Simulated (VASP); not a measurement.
# Sc (Im-3m) in VASP: further runs

Runs on Sc. Level: PBEsol. Tasks: relaxation of cell and atoms, single point.

All numbers are computed with VASP 6.6.1; they aren't measurements. Logs are shortened: lines on timing, memory, paths and dates and some standing lists are left out, and cuts for length are marked.

## Step 1: The cell of the first run

Symmetry: Im-3m, No. 229, cubic system. The conventional cell has a = 3.313 Å, b = 3.313 Å, c = 3.313 Å, α = 90.00°, β = 90.00°, γ = 90.00°. Sc (site symmetry m-3m) has 14 Sc at 2.87 to 3.31 Å within 3.8 Å.

## Step 2: Relaxation of cell and atoms, PBEsol

Contents of INCAR:

```
SYSTEM = Sc
  ALGO = Normal
  EDIFF = 1E-6
  EDIFFG = -0.05
  ENCUT = 600
  GGA = PS
  IBRION = 2
  ISIF = 3
  ISMEAR = 0
  LASPH = .True.
  LCHARG = .False.
  LREAL = .False.
  LWAVE = .False.
  NELM = 100
  NSW = 80
  PREC = Accurate
  SIGMA = 0.1
```

Contents of KPOINTS:

```
k-points
0
Gamma
  8 8 8
  0 0 0
```

Contents of POSCAR:

```
Sc
1.0
   -1.6566435120      1.6566435120      1.6566435120
    1.6566435120     -1.6566435120      1.6566435120
    1.6566435120      1.6566435120     -1.6566435120
Sc
1
Direct
    0.0000000000      0.0000000000      0.0000000000
```

Potentials or basis: VASP PAW PBE potentials, release 64 (Sc_sv).

Run with:

```sh
> cat potpaw_PBE.64/Sc_sv/POTCAR > POTCAR
> mpirun -np 1 vasp_std > vasp.out
```

OUTCAR:

```text
SYSTEM = Sc
   EDIFF = 1E-6
   EDIFFG = -0.05
   ENCUT = 600
   GGA = PS
   IBRION = 2
   ISIF = 3
   ISMEAR = 0
   LASPH = .True.
   LREAL = .False.
   NELM = 100
   NSW = 80
   PREC = Accurate

 ion  position               nearest neighbor table
   1  0.000  0.000  0.000-

  LATTYP: Found a body centered cubic cell.
 ALAT       =     3.3132870240

  Lattice vectors:

 A1 = (  -1.6566435120,   1.6566435120,   1.6566435120)
 A2 = (   1.6566435120,  -1.6566435120,   1.6566435120)
 A3 = (   1.6566435120,   1.6566435120,  -1.6566435120)

Analysis of symmetry for initial positions (statically):
=====================================================================
 Subroutine PRICEL returns:
 Original cell was already a primitive cell.

 Routine SETGRP: Setting up the symmetry group for a
 body centered cubic supercell.

 Subroutine GETGRP returns: Found 48 space group operations
 (whereof 48 operations were pure point group operations)
 out of a pool of 48 trial point group operations.

The static configuration has the point symmetry O_h .

Analysis of symmetry for dynamics (positions and initial velocities):
=====================================================================
 Subroutine PRICEL returns:
 Original cell was already a primitive cell.

 Routine SETGRP: Setting up the symmetry group for a
 body centered cubic supercell.

 Subroutine GETGRP returns: Found 48 space group operations
 (whereof 48 operations were pure point group operations)
 out of a pool of 48 trial point group operations.

The dynamic configuration has the point symmetry O_h .

 Subroutine INISYM returns: Found 48 space group operations
 (whereof 48 operations are pure point group operations),
 and found     1 'primitive' translations

----------------------------------------------------------------------------------------

                                     Primitive cell

  volume of cell :      18.1864

  direct lattice vectors                    reciprocal lattice vectors
    -1.656643512  1.656643512  1.656643512     0.000000000  0.301815084  0.301815084
     1.656643512 -1.656643512  1.656643512     0.301815084  0.000000000  0.301815084
     1.656643512  1.656643512 -1.656643512     0.301815084  0.301815084  0.000000000

  length of vectors
     2.869390733  2.869390733  2.869390733     0.426830984  0.426830984  0.426830984

  position of ions in fractional coordinates (direct lattice)
     0.000000000  0.000000000  0.000000000

  ion indices of the primitive-cell ions
   primitive index   ion index
                 1           1

----------------------------------------------------------------------------------------

 KPOINTS: k-points

Automatic generation of k-mesh.
 Grid dimensions read from file:
 generate k-points for:    8    8    8

 Generating k-lattice:

  Cartesian coordinates                     Fractional coordinates (reciprocal lattice)
     0.000000000  0.037726885  0.037726885     0.125000000  0.000000000  0.000000000
     0.037726885  0.000000000  0.037726885     0.000000000  0.125000000  0.000000000
     0.037726885  0.037726885  0.000000000     0.000000000  0.000000000  0.125000000

  Length of vectors
     0.053353873  0.053353873  0.053353873

  Shift w.r.t. Gamma in fractional coordinates (k-lattice)
     0.000000000  0.000000000  0.000000000

 Subroutine IBZKPT returns following result:
 ===========================================

 Found     29 irreducible k-points:

 Following reciprocal coordinates:
            Coordinates               Weight
  0.000000  0.000000  0.000000      1.000000
  0.125000  0.000000  0.000000     12.000000
  0.250000  0.000000  0.000000     12.000000
  0.375000  0.000000  0.000000     12.000000
  0.500000  0.000000  0.000000      6.000000
  0.125000  0.125000  0.000000     24.000000
[... 16 lines left out ...]
 -0.250000  0.250000  0.250000      6.000000
 -0.375000  0.375000  0.250000     24.000000
 [... further k-points ...]
   k-points           NKPTS =     29   k-points in BZ     NKDIM =     29   number of bands    NBANDS=      9
   number of dos      NEDOS =    301   number of ions     NIONS =      1
   total plane-waves  NPLWV =  13824
   dimension x,y,z NGX =    24 NGY =   24 NGZ =   24
   dimension x,y,z NGXF=    48 NGYF=   48 NGZF=   48
   ions per type =               1
   NGX,Y,Z   is equivalent  to a cutoff of  13.91, 13.91, 13.91 a.u.
   NGXF,Y,Z  is equivalent  to a cutoff of  27.81, 27.81, 27.81 a.u.
 SYSTEM =  Sc
   PREC   = accura    normal or accurate (medium, high low for compatibility)
   ISTART =      0    job   : 0-new  1-cont  2-samecut
   ICHARG =      2    charge: 1-file 2-atom 10-const
   ISPIN  =      1    spin polarized calculation?
   LNONCOLLINEAR =      F non collinear calculations
   LSORBIT =      F    spin-orbit coupling
   LASPH  =      T    aspherical Exc in radial PAW
   ENCUT  =  600.0 eV  44.10 Ry    6.64 a.u.   5.73  5.73  5.73*2*pi/ulx,y,z
   NELM   =    100;   NELMIN=  2; NELMDL= -5     # of ELM steps
   EDIFF  = 0.1E-05   stopping-criterion for ELM
   LREAL  =      F    real-space projection
   EDIFFG = -.5E-01   stopping-criterion for IOM
   NSW    =     80    number of steps for IOM
   IBRION =      2    ionic relax: 0-MD 1-quasi-New 2-CG
   NFREE  =      1    steps in history (QN), initial steepest desc. (CG)
   ISIF   =      3    stress and relaxation
   ISYM   =      2    0-nonsym 1-usesym 2-fastsym
   POTIM  = 0.5000    time-step for ionic-motion
   TEBEG  =    0.0;   TEEND  =   0.0 temperature during run
   PSTRESS=    0.0 pullay stress
   NELECT =      11.0000    total number of electrons
   NUPDOWN=      -1.0000    fix difference up-down
   EMIN   =  10.00;   EMAX   =-10.00  energy-range for DOS
   EFERMI =   0.00;   METHOD = LEGACY
   ISMEAR =     0;   SIGMA  =   0.10  broadening in eV -4-tet -1-fermi 0-gaus
   EFERMI_NEDOS =   21; number of points for ismear=-14 and -15
   IALGO  =     38    algorithm
   IMIX   =      4    mixing-type and parameters
     AMIX     =   0.40;   BMIX     =  1.00
     AMIX_MAG =   1.60;   BMIX_MAG =  1.00
  volume/ion in A,a.u.               =      18.19       122.73
  Fermi-wavevector in a.u.,A,eV,Ry     =   1.384491  2.616308 26.079839  1.916814
  Thomas-Fermi vector in A             =   2.508990
   LORBIT       =      0    0 simple, 1 ext, 2 COOP (PROOUT), +10 PAW based schemes
   GGA     = PS    functional components
   LHFCALC =     F    Hartree Fock is set to
   AEXX    =    0.0000 exact exchange contribution
   IVDW    =     0    specifies the selected vdW correction
   LEPSILON=     F    determine dielectric tensor
   LRPA    =     F    only Hartree local field effects (RPA)
 conjugate gradient relaxation of ions
 non-spin polarized calculation
 Gauss-broadening in eV      SIGMA  =   0.10
  energy-cutoff  :      600.00
  volume of cell :       18.19
 maximum number of plane-waves:       622
   NGX = 11   NGY = 11   NGZ = 11

--------------------------------------- Ionic step        1  -------------------------------------------

 number of electron      11.0000003 magnetization

 Free energy of the ion-electron system (eV)
  ---------------------------------------------------
  ext. energy  EPLUGINS =         0.00000000
  ---------------------------------------------------
  free energy    TOTEN  =        -6.16009040 eV

  energy without entropy =       -6.14961856  energy(sigma->0) =       -6.15485448

------------------------ aborting loop because EDIFF is reached ----------------------------------------

  FORCE on cell =-STRESS in cart. coord.  units (eV):
  Direction    XX          YY          ZZ          XY          YZ          ZX
  --------------------------------------------------------------------------------------
  -------------------------------------------------------------------------------------
  Total        2.5933227      2.5933227      2.5933227      0.0000000      0.0000000     -0.0000000
  in kB      228.4651497    228.4651497    228.4651497      0.0000000      0.0000000     -0.0000000
  external PRESSURE =     228.4651497 kB  Pullay stress =       0.0000000 kB
[... 20 lines left out ...]
  energy  without entropy=       -6.1496185610  energy(sigma->0) =       -6.15485448

--------------------------------------- Ionic step        2  -------------------------------------------

 number of electron      10.9999996 magnetization

 E-fermi :   3.3964     XC(G=0):  -9.7939

 val. band max:        3.3241997620   @ k =   0.2500   0.2500   0.0000
 cond. band min:       3.4143960508   @ k =   0.5000   0.5000   0.1250
 fundamental gap:      0.0901962888
 Fermi energy:         3.3963619128

 k-point     1 :       0.0000    0.0000    0.0000
  band No.  band energies     occupation
      1     -46.1049      2.00000
      2     -24.6242      2.00000
      3     -24.6242      2.00000
      4     -24.6242      2.00000
      5      -1.7422      2.00000
      6       4.7705      0.00000
      7       4.7705      0.00000
      8       4.7705      0.00000
      9       6.1228      0.00000
[... 308 lines left out ...]
  energy  without entropy=       -6.4569725377  energy(sigma->0) =       -6.46358351

--------------------------------------- Ionic step        3  -------------------------------------------

 number of electron      11.0000004 magnetization

 Free energy of the ion-electron system (eV)
  ---------------------------------------------------
  ext. energy  EPLUGINS =         0.00000000
  ---------------------------------------------------
  free energy    TOTEN  =        -6.49897740 eV

  energy without entropy =       -6.48747737  energy(sigma->0) =       -6.49322739

 E-fermi :   3.9054     XC(G=0): -10.1402

 val. band max:        3.8940904252   @ k =   0.3750   0.1250   0.1250
 cond. band min:       3.9234209091   @ k =   0.3750   0.2500   0.0000
 fundamental gap:      0.0293304838
 Fermi energy:         3.9053900133

 k-point     1 :       0.0000    0.0000    0.0000
  band No.  band energies     occupation
      1     -45.3756      2.00000
      2     -23.8477      2.00000
      3     -23.8477      2.00000
      4     -23.8477      2.00000
      5      -1.4139      2.00000
      6       5.3896      0.00000
      7       5.3896      0.00000
      8       5.3896      0.00000
      9       6.8920      0.00000
[... 304 lines left out ...]
  FREE ENERGIE OF THE ION-ELECTRON SYSTEM (eV)
  ---------------------------------------------------
  free  energy   TOTEN  =        -6.4989774028 eV

  energy  without entropy=       -6.4874773739  energy(sigma->0) =       -6.49322739

 reached required accuracy - stopping structural energy minimisation
```

Wall time 19 s (1 thread of Intel Xeon Platinum 8259CL at 2.50GHz (Skylake/Cascade Lake), shared host); peak memory 0.14 GiB.

Results:

```
Free energy                            : -6.4990 eV
Relaxed volume                         : 23.78 Å³/atom
Relaxed cell                           : a = 3.138 Å, b = 3.138 Å, c = 3.138 Å, α = 109.47°, β = 109.47°, γ = 109.47°
Space group after relaxing (to 0.05 Å) : Im-3m (No. 229)
Energy gained by relaxing              : 338.9 meV/atom
Ionic steps                            : 3
Pressure after relaxing                : 0.1 GPa
```

Step by step:
```csv
step,energy change (eV),largest force (eV/Å),pressure (GPa),volume (Å³)
1,0.0000,0.0000,22.85,18.19
2,-0.3101,0.0000,-4.14,25.90
3,-0.3389,0.0000,0.07,23.78
```

Final structure:
```cif
data_structure
_symmetry_space_group_name_H-M 'P 1'
_symmetry_Int_Tables_number 1
_cell_length_a 3.1378
_cell_length_b 3.1378
_cell_length_c 3.1378
_cell_angle_alpha 109.471
_cell_angle_beta 109.471
_cell_angle_gamma 109.471
_cell_volume 23.78
loop_
_atom_site_label
_atom_site_type_symbol
_atom_site_fract_x
_atom_site_fract_y
_atom_site_fract_z
_atom_site_occupancy
Sc1 Sc 0.00000 0.00000 0.00000 1
```

Caveat: the volume moved by over 15 % at a fixed basis, so the end points are rough; the PAW data sets were made with another functional, which shifts forces and pressure a little.

## Step 3: Single point, PBEsol

This run uses another cell than the first one, of 23.86 Å³/atom, 1.312 times its volume.

Contents of INCAR:

```
SYSTEM = Sc
PREC = Accurate
ENCUT = 520
EDIFF = 1E-6
ISMEAR = 0
SIGMA = 0.1
LREAL = .False.
LASPH = .True.
NELM = 60
ALGO = Normal
ISIF = 2
LWAVE = .False.
LCHARG = .False.
GGA = PS
NBANDS = 12
```

Contents of KPOINTS:

```
Automatic mesh
0
Gamma
  16 16 16
  0 0 0
```

Contents of POSCAR:

```
Sc
1.0
   -1.8135954035      1.8135954035      1.8135954035
    1.8135954035     -1.8135954035      1.8135954035
    1.8135954035      1.8135954035     -1.8135954035
Sc
1
Direct
    0.0000000000      0.0000000000      0.0000000000
```

Potentials or basis: VASP PAW PBE potentials, release 64 (Sc_sv).

Run with:

```sh
> cat potpaw_PBE.64/Sc_sv/POTCAR > POTCAR
> mpirun -np 1 vasp_std > vasp.out
```

OUTCAR:

```text
SYSTEM = Sc
   PREC = Accurate
   ENCUT = 520
   EDIFF = 1E-6
   ISMEAR = 0
   LREAL = .False.
   LASPH = .True.
   NELM = 60
   ISIF = 2
   GGA = PS

 ion  position               nearest neighbor table
   1  0.000  0.000  0.000-

  LATTYP: Found a body centered cubic cell.
 ALAT       =     3.6271908070

  Lattice vectors:

 A1 = (  -1.8135954035,   1.8135954035,   1.8135954035)
 A2 = (   1.8135954035,  -1.8135954035,   1.8135954035)
 A3 = (   1.8135954035,   1.8135954035,  -1.8135954035)

Analysis of symmetry for initial positions (statically):
=====================================================================
 Subroutine PRICEL returns:
 Original cell was already a primitive cell.

 Routine SETGRP: Setting up the symmetry group for a
 body centered cubic supercell.

 Subroutine GETGRP returns: Found 48 space group operations
 (whereof 48 operations were pure point group operations)
 out of a pool of 48 trial point group operations.

The static configuration has the point symmetry O_h .

Analysis of symmetry for dynamics (positions and initial velocities):
=====================================================================
 Subroutine PRICEL returns:
 Original cell was already a primitive cell.

 Routine SETGRP: Setting up the symmetry group for a
 body centered cubic supercell.

 Subroutine GETGRP returns: Found 48 space group operations
 (whereof 48 operations were pure point group operations)
 out of a pool of 48 trial point group operations.

The dynamic configuration has the point symmetry O_h .

 Subroutine INISYM returns: Found 48 space group operations
 (whereof 48 operations are pure point group operations),
 and found     1 'primitive' translations

----------------------------------------------------------------------------------------

                                     Primitive cell

  volume of cell :      23.8606
[... 107 lines left out ...]
     AMIX_MAG =   1.60;   BMIX_MAG =  1.00
  volume/ion in A,a.u.               =      23.86       161.02
  Fermi-wavevector in a.u.,A,eV,Ry     =   1.264674  2.389888 21.761169  1.599401
  Thomas-Fermi vector in A             =   2.397967
   LORBIT       =      0    0 simple, 1 ext, 2 COOP (PROOUT), +10 PAW based schemes
   GGA     = PS    functional components
   LHFCALC =     F    Hartree Fock is set to
   AEXX    =    0.0000 exact exchange contribution
   IVDW    =     0    specifies the selected vdW correction
   LEPSILON=     F    determine dielectric tensor
   LRPA    =     F    only Hartree local field effects (RPA)
 non-spin polarized calculation
 Gauss-broadening in eV      SIGMA  =   0.10
  energy-cutoff  :      520.00
  volume of cell :       23.86
 maximum number of plane-waves:       682
   NGX = 11   NGY = 11   NGZ = 11

 number of electron      11.0000004 magnetization

 Free energy of the ion-electron system (eV)
  ---------------------------------------------------
  ext. energy  EPLUGINS =         0.00000000
  ---------------------------------------------------
  free energy    TOTEN  =        -6.49984779 eV

  energy without entropy =       -6.48648655  energy(sigma->0) =       -6.49316717

 E-fermi :   3.8830     XC(G=0): -10.1277

 val. band max:        3.8725860750   @ k =   0.3125   0.1875   0.0000
 cond. band min:       3.8877295075   @ k =   0.3750   0.1875   0.0625
 fundamental gap:      0.0151434325
 Fermi energy:         3.8829506589

 k-point     1 :       0.0000    0.0000    0.0000
  band No.  band energies     occupation
      1     -45.4107      2.00000
      2     -23.8847      2.00000
      3     -23.8847      2.00000
      4     -23.8847      2.00000
      5      -1.4278      2.00000
      6       5.3611      0.00000
      7       5.3611      0.00000
      8       5.3611      0.00000
      9       6.8575      0.00000
     10       6.8575      0.00000
     11      18.2109      0.00000
     12      18.2109      0.00000
[... 331 lines left out ...]
 k-point    24 :       0.2500    0.1875    0.0000
  band No.  band energies     occupation
      1     -45.3448      2.00000
      2     -24.2334      2.00000
      3     -24.0267      2.00000
      4     -23.9219      2.00000
      5       1.7357      2.00000
      6       3.9971      0.10639
      7       4.3570      0.00000
      8       6.5887      0.00000
      9       7.1828      0.00000
     10       7.9709      0.00000
     11      13.0994      0.00000
     12      14.0373      0.00000

 [... further k-points ...]
[... 5 lines left out ...]
  --------------------------------------------------------------------------------------
  -------------------------------------------------------------------------------------
  Total        0.0044485      0.0044485      0.0044485      0.0000000      0.0000000      0.0000000
  in kB        0.2987034      0.2987034      0.2987034      0.0000000      0.0000000      0.0000000
  external PRESSURE =       0.2987034 kB  Pullay stress =       0.0000000 kB

 VOLUME and BASIS-vectors are now :
 -----------------------------------------------------------------------------
  energy-cutoff  :      520.00
  volume of cell :       23.86
      direct lattice vectors                 reciprocal lattice vectors
    -1.813595403  1.813595403  1.813595403     0.000000000  0.275695450  0.275695450
     1.813595403 -1.813595403  1.813595403     0.275695450  0.000000000  0.275695450
     1.813595403  1.813595403 -1.813595403     0.275695450  0.275695450  0.000000000

 POSITION                                       TOTAL-FORCE (eV/Angst)
 -----------------------------------------------------------------------------------
      0.00000      0.00000      0.00000         0.000000      0.000000      0.000000
 -----------------------------------------------------------------------------------
    total drift:                                0.000000      0.000000      0.000000

  FREE ENERGIE OF THE ION-ELECTRON SYSTEM (eV)
  ---------------------------------------------------
  free  energy   TOTEN  =        -6.4998477915 eV

  energy  without entropy=       -6.4864865550  energy(sigma->0) =       -6.49316717
```

OSZICAR:

```text
N       E                     dE             d eps       ncg     rms          rms(c)
DAV:   1     0.714942427973E+02    0.71494E+02   -0.50869E+03  3504   0.897E+02
DAV:   2    -0.593395752668E+01   -0.77428E+02   -0.75905E+02  3484   0.281E+02
DAV:   3    -0.729395847215E+01   -0.13600E+01   -0.13340E+01  4552   0.493E+01
DAV:   4    -0.731645993494E+01   -0.22501E-01   -0.22490E-01  4412   0.507E+00
DAV:   5    -0.731680672133E+01   -0.34679E-03   -0.34678E-03  4564   0.564E-01    0.571E+00
DAV:   6    -0.659577927096E+01    0.72103E+00   -0.10052E+00  5236   0.148E+01    0.167E+00
DAV:   7    -0.650634588223E+01    0.89433E-01   -0.20372E-01  5416   0.603E+00    0.599E-01
DAV:   8    -0.650071207365E+01    0.56338E-02   -0.17287E-02  3700   0.197E+00    0.202E-01
DAV:   9    -0.649985116536E+01    0.86091E-03   -0.30028E-03  4904   0.811E-01    0.268E-02
DAV:  10    -0.649984953526E+01    0.16301E-05   -0.84048E-05  5288   0.119E-01    0.936E-03
DAV:  11    -0.649984764201E+01    0.18932E-05   -0.54310E-06  5292   0.340E-02    0.816E-04
DAV:  12    -0.649984779146E+01   -0.14945E-06   -0.32395E-08  1848   0.204E-03
   1 F= -.64998478E+01 E0= -.64931672E+01  d E =-.133612E-01
```

Wall time 35 s (1 thread of Intel Xeon Platinum 8259CL at 2.50GHz (Skylake/Cascade Lake), shared host); peak memory 0.16 GiB.

What came out:

- Free energy: -6.4998 eV
- Pressure: 0.0 GPa

Levels at points of the mesh, in eV from the Fermi level:
```csv
k point,band 3,band 4,band 5,band 6,band 7,band 8
"(0.00, 0.00, 0.00)",-27.77,-27.77,-5.31,1.48,1.48,1.48
"(0.50, 0.00, 0.00)",-27.91,-27.77,-1.84,0.25,0.53,2.94
"(0.50, 0.50, 0.50)",-28.08,-28.08,-1.29,-1.29,4.02,4.02
```

Caveat: the PAW data sets were made with another functional, which shifts forces and pressure a little.
